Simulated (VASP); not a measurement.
Here is a VASP 6.6.1 calculation.

The input INCAR:

```
SYSTEM = Al32H
ALGO     = Normal         ! electronic algorithm
EDIFF    = 1E-7           ! SCF threshold, eV
ENCUT    = 520            ! plane-wave cutoff, eV
GGA      = PS             ! functional
ISIF     = 2              ! what is computed and relaxed
ISMEAR   = 0              ! smearing method
LASPH    = .True.         ! aspherical terms in the spheres
LCHARG   = .False.        ! write CHGCAR
LREAL    = Auto         
LWAVE    = .False.        ! write WAVECAR
NBANDS   = 70             ! bands
NELM     = 80             ! most SCF steps
PREC     = Accurate       ! precision mode
SIGMA    = 0.1            ! smearing width, eV
```

KPOINTS

```
k-points
0
Gamma
  3 3 3
  0 0 0
```

Contents of POSCAR:

```
Al32H
1.0
    8.1000000000      0.0000000000      0.0000000000
    0.0000000000      8.1000000000      0.0000000000
    0.0000000000      0.0000000000      8.1000000000
Al H
32 1
Direct
    0.4977552244      0.0006345365     -0.0021776388
    0.7494111169      0.2522908065     -0.0021771747
    0.7409202771      0.0091186980      0.2409787420
   -0.0004805937     -0.0004673149      0.0009735537
    0.2498960383      0.2499096935      0.0002226245
    0.5001403485      0.5001539737      0.0002192659
    0.7505162956      0.7505294914      0.0009637809
    0.2491551157     -0.0004754054      0.2506045753
    0.4977554511      0.2522910419      0.2494777103
    0.7505207173      0.5008934948      0.2505974552
    0.5009039946     -0.0004780188      0.4995858449
    0.7505341533      0.2491543865      0.4995821088
    0.7505389806     -0.0004865888      0.7492236848
    0.0006219095      0.4977700958     -0.0021742899
    0.2522758951      0.7494236695     -0.0021738896
   -0.0004896899      0.2491694828      0.2506055735
    0.2522760578      0.4977703342      0.2494788230
    0.5008791258      0.7505348686      0.2505984145
    0.0091857999      0.0091957234      0.5092426560
    0.2523065905      0.2523182215      0.5006990428
    0.4977396224      0.4977511518      0.5006951772
    0.7408774795      0.7408875034      0.5092083718
    0.2523062777      0.0006435152      0.7523743148
    0.5001493489      0.2499040705      0.7499694737
    0.7494059877      0.4977519315      0.7523624867
    0.0090998302      0.7409392677      0.2409877203
   -0.0004894099      0.5009157003      0.4995877355
    0.2491426842      0.7505454205      0.4995840491
    0.0006319951      0.2523179247      0.7523743274
    0.2498914412      0.5001619448      0.7499704924
    0.4977403340      0.7494174307      0.7523625614
   -0.0004989320      0.7505512450      0.7492263465
    0.8750478224      0.8750756533      0.3752153701
```

Potentials or basis: VASP PAW PBE potentials, release 64 (Al, H).

Command:

```sh
$ cat potpaw_PBE.64/Al/POTCAR potpaw_PBE.64/H/POTCAR > POTCAR
$ mpirun -np 1 vasp_std > vasp.out
```

(1) Estimate the largest force.

(2) Predict the pressure.

Answers

(1) 0.007 eV/Å.

(2) -1.0 GPa.

Caveat: the PAW data sets were made with another functional, which shifts forces and pressure a little.

Run time: the PBEsol single point behind this (33 atoms in its input) took 8 min (wall time) on one MPI rank of Intel Xeon 6975P-C (Granite Rapids). The host was shared with other jobs, which can slow a run.
